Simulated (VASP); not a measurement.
# RbLi (Fm-3m) in VASP: a series of runs

Runs on RbLi. Level: PBE. Tasks: single point, relaxation of cell and atoms.

Program: VASP 6.6.1. These are calculated values, not measurements. Logs are shortened: lines on timing, memory, paths and dates and some standing lists are left out, and cuts for length are marked.

## 1. The cell of the first run

The structure is cubic, space group Fm-3m (No. 225). The conventional cell has a = 7.731 Å, b = 7.731 Å, c = 7.731 Å, α = 90.00°, β = 90.00°, γ = 90.00°. Rb (site symmetry m-3m) has 6 Li at 3.87 Å within 5.1 Å. Li (site symmetry m-3m) has 6 Rb at 3.87 Å within 5.1 Å.

The cell was generated, and may not be a known phase.

## 2. Single point, PBE

File INCAR:

```
SYSTEM = RbLi
ALGO = Normal
EDIFF = 1E-6
ENCUT = 750
GGA = PE
GGA_COMPAT = .False.
ISIF = 2
ISMEAR = 0
LASPH = .True.
LCHARG = .False.
LREAL = .False.
LWAVE = .False.
NBANDS = 13
NELM = 120
PREC = Accurate
SIGMA = 0.1
```

File KPOINTS:

```
k-points
0
Gamma
  4 4 4
  0 0 0
```

File POSCAR:

```
RbLi
1.0
    0.0000000000      3.8657397490      3.8657397490
    3.8657397490      0.0000000000      3.8657397490
    3.8657397490      3.8657397490      0.0000000000
Rb Li
1 1
Direct
    0.5000000000      0.5000000000      0.5000000000
    0.0000000000      0.0000000000      0.0000000000
```

Potentials or basis: VASP PAW PBE potentials, release 64 (Rb_sv, Li_sv).

Run with:

```console
> cat potpaw_PBE.64/Rb_sv/POTCAR potpaw_PBE.64/Li_sv/POTCAR > POTCAR
> mpirun -np 1 vasp_std > vasp.out
```

OUTCAR:

```text
SYSTEM = RbLi
   EDIFF = 1E-6
   ENCUT = 750
   GGA = PE
   ISIF = 2
   ISMEAR = 0
   LASPH = .True.
   LREAL = .False.
   NELM = 120
   PREC = Accurate

 ion  position               nearest neighbor table
   1  0.500  0.500  0.500-   2 3.87   2 3.87   2 3.87   2 3.87   2 3.87   2 3.87
   2  0.000  0.000  0.000-   1 3.87   1 3.87   1 3.87   1 3.87   1 3.87   1 3.87

  LATTYP: Found a face centered cubic cell.
 ALAT       =     7.7314794980

  Lattice vectors:

 A1 = (   0.0000000000,   3.8657397490,   3.8657397490)
 A2 = (   3.8657397490,   0.0000000000,   3.8657397490)
 A3 = (   3.8657397490,   3.8657397490,   0.0000000000)

Analysis of symmetry for initial positions (statically):
=====================================================================
 Subroutine PRICEL returns:
 Original cell was already a primitive cell.

 Routine SETGRP: Setting up the symmetry group for a
 face centered cubic supercell.

 Subroutine GETGRP returns: Found 48 space group operations
 (whereof 48 operations were pure point group operations)
 out of a pool of 48 trial point group operations.

The static configuration has the point symmetry O_h .

Analysis of symmetry for dynamics (positions and initial velocities):
=====================================================================
 Subroutine PRICEL returns:
 Original cell was already a primitive cell.

 Routine SETGRP: Setting up the symmetry group for a
 face centered cubic supercell.

 Subroutine GETGRP returns: Found 48 space group operations
 (whereof 48 operations were pure point group operations)
 out of a pool of 48 trial point group operations.

The dynamic configuration has the point symmetry O_h .

 Subroutine INISYM returns: Found 48 space group operations
 (whereof 48 operations are pure point group operations),
 and found     1 'primitive' translations

----------------------------------------------------------------------------------------

                                     Primitive cell

  volume of cell :     115.5388

  direct lattice vectors                    reciprocal lattice vectors
     0.000000000  3.865739749  3.865739749    -0.129341351  0.129341351  0.129341351
     3.865739749  0.000000000  3.865739749     0.129341351 -0.129341351  0.129341351
     3.865739749  3.865739749  0.000000000     0.129341351  0.129341351 -0.129341351

  length of vectors
     5.466981582  5.466981582  5.466981582     0.224025791  0.224025791  0.224025791

  position of ions in fractional coordinates (direct lattice)
     0.500000000  0.500000000  0.500000000
     0.000000000  0.000000000  0.000000000

[... 70 lines left out ...]
   NELECT =      12.0000    total number of electrons
   NUPDOWN=      -1.0000    fix difference up-down
   EMIN   =  10.00;   EMAX   =-10.00  energy-range for DOS
   EFERMI =   0.00;   METHOD = LEGACY
   ISMEAR =     0;   SIGMA  =   0.10  broadening in eV -4-tet -1-fermi 0-gaus
   EFERMI_NEDOS =   21; number of points for ismear=-14 and -15
   IALGO  =     38    algorithm
   IMIX   =      4    mixing-type and parameters
     AMIX     =   0.40;   BMIX     =  1.00
     AMIX_MAG =   1.60;   BMIX_MAG =  1.00
  volume/ion in A,a.u.               =      57.77       389.85
  Fermi-wavevector in a.u.,A,eV,Ry     =   0.769531  1.454202  8.057065  0.592178
  Thomas-Fermi vector in A             =   1.870539
   LORBIT       =      0    0 simple, 1 ext, 2 COOP (PROOUT), +10 PAW based schemes
   GGA     = PE    functional components
   LHFCALC =     F    Hartree Fock is set to
   AEXX    =    0.0000 exact exchange contribution
   IVDW    =     0    specifies the selected vdW correction
   LEPSILON=     F    determine dielectric tensor
   LRPA    =     F    only Hartree local field effects (RPA)
 non-spin polarized calculation
 Gauss-broadening in eV      SIGMA  =   0.10
  energy-cutoff  :      750.00
  volume of cell :      115.54
 maximum number of plane-waves:      5434
 NGX is ok and might be reduce to    50

 number of electron      11.9999999 magnetization

 Free energy of the ion-electron system (eV)
  ---------------------------------------------------
  ext. energy  EPLUGINS =         0.00000000
  ---------------------------------------------------
  free energy    TOTEN  =        -2.24092516 eV

  energy without entropy =       -2.23608978  energy(sigma->0) =       -2.23850747

 E-fermi :  -0.0365     XC(G=0):  -5.8001

 val. band max:       -0.3623853910   @ k =   0.5000   0.5000   0.0000
 cond. band min:      -0.0060207628   @ k =  -0.2500   0.5000   0.2500
 fundamental gap:      0.3563646282
 Fermi energy:        -0.0365485373

 k-point     1 :       0.0000    0.0000    0.0000
  band No.  band energies     occupation
      1     -48.2678      2.00000
      2     -28.4658      2.00000
      3     -12.5502      2.00000
      4     -12.5502      2.00000
      5     -12.5502      2.00000
      6      -2.4215      2.00000
      7       3.2357      0.00000
      8       3.2357      0.00000
      9       3.2357      0.00000
     10       3.3873      0.00000
     11       3.3873      0.00000
     12       3.3873      0.00000
     13       4.2758      0.00000
[... 98 lines left out ...]
  band No.  band energies     occupation
      1     -48.2679      2.00000
      2     -28.4642      2.00000
      3     -12.5814      2.00000
      4     -12.5814      2.00000
      5     -12.5680      2.00000
      6      -0.0060      0.66594
      7       0.5698      0.00000
      8       0.5698      0.00000
      9       1.0000      0.00000
     10       4.1867      0.00000
     11       4.1867      0.00000
     12       4.2748      0.00000
     13       5.8625      0.00000

------------------------ aborting loop because EDIFF is reached ----------------------------------------

  FORCE on cell =-STRESS in cart. coord.  units (eV):
  Direction    XX          YY          ZZ          XY          YZ          ZX
  --------------------------------------------------------------------------------------
  -------------------------------------------------------------------------------------
  Total        0.1023691      0.1023691      0.1023691      0.0000000     -0.0000000      0.0000000
  in kB        1.4195537      1.4195537      1.4195537      0.0000000     -0.0000000      0.0000000
  external PRESSURE =       1.4195537 kB  Pullay stress =       0.0000000 kB

 VOLUME and BASIS-vectors are now :
 -----------------------------------------------------------------------------
  energy-cutoff  :      750.00
  volume of cell :      115.54
      direct lattice vectors                 reciprocal lattice vectors
     0.000000000  3.865739749  3.865739749    -0.129341351  0.129341351  0.129341351
     3.865739749  0.000000000  3.865739749     0.129341351 -0.129341351  0.129341351
     3.865739749  3.865739749  0.000000000     0.129341351  0.129341351 -0.129341351

 POSITION                                       TOTAL-FORCE (eV/Angst)
 -----------------------------------------------------------------------------------
      3.86574      3.86574      3.86574        -0.000000      0.000000     -0.000000
      0.00000      0.00000      0.00000         0.000000     -0.000000      0.000000
 -----------------------------------------------------------------------------------
    total drift:                                0.000000      0.000000      0.000000

  FREE ENERGIE OF THE ION-ELECTRON SYSTEM (eV)
  ---------------------------------------------------
  free  energy   TOTEN  =        -2.2409251638 eV

  energy  without entropy=       -2.2360897750  energy(sigma->0) =       -2.23850747
```

OSZICAR:

```text
N       E                     dE             d eps       ncg     rms          rms(c)
DAV:   1     0.647505204764E+02    0.64751E+02   -0.52021E+03   208   0.978E+02
DAV:   2     0.458261510305E+01   -0.60168E+02   -0.57969E+02   261   0.165E+02
DAV:   3    -0.127094401244E+01   -0.58536E+01   -0.58301E+01   289   0.493E+01
DAV:   4    -0.223410638410E+01   -0.96316E+00   -0.96269E+00   351   0.141E+01
DAV:   5    -0.224588494089E+01   -0.11779E-01   -0.11778E-01   268   0.216E+00    0.187E+00
DAV:   6    -0.224274678691E+01    0.31382E-02   -0.87015E-03   312   0.516E-01    0.114E+00
DAV:   7    -0.224087291610E+01    0.18739E-02   -0.79434E-03   277   0.431E-01    0.821E-02
DAV:   8    -0.224090605879E+01   -0.33143E-04   -0.61099E-04   334   0.122E-01    0.414E-02
DAV:   9    -0.224092573586E+01   -0.19677E-04   -0.10326E-04   298   0.624E-02    0.120E-02
DAV:  10    -0.224092386412E+01    0.18717E-05   -0.60412E-06   276   0.158E-02    0.617E-03
DAV:  11    -0.224092519046E+01   -0.13263E-05   -0.94721E-07   182   0.599E-03    0.125E-03
DAV:  12    -0.224092516378E+01    0.26681E-07   -0.23916E-07   164   0.331E-03
   1 F= -.22409252E+01 E0= -.22385075E+01  d E =-.483539E-02
```

Wall time 29 s (1 thread of Intel Xeon (Emerald Rapids), shared host); peak memory 0.34 GiB.

Results:

* Free energy: -2.2409 eV
* Pressure: 0.1 GPa
* Band gap on the k mesh: zero (bands 6 and 7 overlap by 0.44 eV)

## 3. Relaxation of cell and atoms, PBE

This run uses another cell than the first one, of 47.37 Å³/atom.

File INCAR:

```
SYSTEM = RbLi
  PREC = Accurate
  ENCUT = 750
  EDIFF = 1E-7
  ISMEAR = 0
  SIGMA = 0.1
  LREAL = .FALSE.
  LASPH = .TRUE.
  NELM = 120
  ALGO = Normal
  ISIF = 3
  LWAVE = .FALSE.
  LCHARG = .FALSE.
  GGA = PE
  IBRION = 2
  NSW = 90
  EDIFFG = -0.04
  GGA_COMPAT = .FALSE.
  NELMIN = 4
```

File KPOINTS:

```
Automatic mesh
0
G
  4 4 4
  0 0 0
```

File POSCAR:

```
RbLi
1.0
    0.0000000000      3.6183201600      3.6183201600
    3.6183201600      0.0000000000      3.6183201600
    3.6183201600      3.6183201600      0.0000000000
Rb Li
1 1
Direct
    0.5000000000      0.5000000000      0.5000000000
    0.0000000000      0.0000000000      0.0000000000
```

Potentials or basis: VASP PAW PBE potentials, release 64 (Rb_sv, Li_sv).

Run with:

```console
> cat potpaw_PBE.64/Rb_sv/POTCAR potpaw_PBE.64/Li_sv/POTCAR > POTCAR
> mpirun -np 1 vasp_std > vasp.out
```

Wall time 51 s (1 thread of Intel Xeon 8481C, shared host); peak memory 0.33 GiB.

The run converged. Its results:

- Free energy: -2.2366 eV
- Relaxed volume: 58.06 Å³/atom
- Relaxed cell: a = 5.476 Å, b = 5.476 Å, c = 5.476 Å, α = 60.00°, β = 60.00°, γ = 60.00°
- Space group after relaxing (to 0.1 Å): Fm-3m (No. 225)
- Energy gained by relaxing: 43.5 meV/atom
- Ionic steps: 3
- Pressure after relaxing: 0.1 GPa
- Band gap on the k mesh: zero (bands 6 and 7 overlap by 0.44 eV)

The path:
| step | energy change (eV) | largest force (eV/Å) | pressure (GPa) | volume (Å³) |
| --- | --- | --- | --- | --- |
| 1 | 0.0000 | 0.0000 | 1.39 | 94.74 |
| 2 | -0.0411 | 0.0000 | 0.94 | 100.48 |
| 3 | -0.0871 | 0.0000 | 0.11 | 116.12 |

Final structure:
```
Rb Li
1.0
     0.00000    3.87221    3.87221
     3.87221    0.00000    3.87221
     3.87221    3.87221    0.00000
Rb Li
1 1
Direct
  0.50000 0.50000 0.50000
  0.00000 0.00000 0.00000
```

Levels at points of the mesh, in eV from the Fermi level:
```csv
k point,band 3,band 4,band 5,band 6,band 7,band 8,band 9,band 10
"(0.00, 0.00, 0.00)",-12.52,-12.52,-12.52,-2.38,3.27,3.27,3.27,3.41
"(0.50, 0.00, 0.00)",-12.56,-12.52,-12.52,-0.59,-0.41,1.94,1.94,4.44
"(0.50, 0.50, 0.00)",-12.56,-12.54,-12.54,-0.32,0.22,1.73,2.10,2.10
```

Caveat: the k points lie up to 0.35 Å⁻¹ apart in the final cell; the volume moved by over 15 % at a fixed basis, so the end points are rough.

The gap in the log of VASP goes by the Fermi energy; the results here count the filled bands.